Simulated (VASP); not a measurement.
CdSe:

```
CELL_PARAMETERS angstrom
4.30000 0.00000 0.00000
-2.15000 3.72391 0.00000
0.00000 0.00000 7.02000
ATOMIC_POSITIONS crystal
Cd 0.66667 0.33333 0.50000
Cd 0.33333 0.66667 0.00000
Se 0.66667 0.33333 0.88500
Se 0.33333 0.66667 0.38500
```

| Item | Value |
| --- | --- |
| Program | VASP 6.6.1 |
| Task | relaxation of cell and atoms |
| Functional | r2SCAN |
| Dispersion | D4 |
| Potentials or basis | VASP PAW PBE potentials, release 64 (Cd, Se) |
| Cutoff | 600 eV |
| k mesh | 7 × 7 × 4 |
| Occupations | fermi-dirac, width 0.05 eV |
| Spin | no spin polarisation |

At the start: pressure 1.2 GPa; volume 28.10 Å³/atom.

Q: Where does the relaxation end?

A: Over 7 steps the energy falls by 6.7 meV/atom and the volume is 28.62 Å³/atom (+1.9 %); space group P6_3mc (No. 186, to 0.1 Å) before and after.

The path:
| step | energy change (eV) | largest force (eV/Å) | pressure (GPa) | volume (Å³) |
| --- | --- | --- | --- | --- |
| 1 | 0.0000 | 0.2857 | 1.17 | 112.41 |
| 2 | -0.0215 | 0.0448 | -0.54 | 115.76 |
| 3 | -0.0227 | 0.0903 | -0.24 | 115.11 |
| 4 | -0.0243 | 0.0425 | 0.01 | 114.56 |
| 5 | -0.0244 | 0.0275 | 0.09 | 114.40 |
| 6 | -0.0254 | 0.0230 | 0.08 | 114.42 |
| 7 | -0.0269 | 0.0064 | 0.04 | 114.49 |

Final structure:
```
Cd Se
1.0
     4.32890    0.00000    0.00000
    -2.16445    3.74894    0.00000
     0.00000    0.00000    7.05494
Cd Se
2 2
Direct
  0.66667 0.33333 0.50440
  0.33333 0.66667 0.00440
  0.66667 0.33333 0.88060
  0.33333 0.66667 0.38060
```

Caveat: the PAW data sets were made with another functional, which shifts forces and pressure a little.

The r2SCAN+D4 cell relaxation behind this (4 atoms in its input) took 29 min (wall time) on one MPI rank of Intel Xeon Platinum 8259CL (Skylake/Cascade Lake). Launch command: `mpirun -np 1 vasp_std > vasp.out`. The host was shared with other jobs.
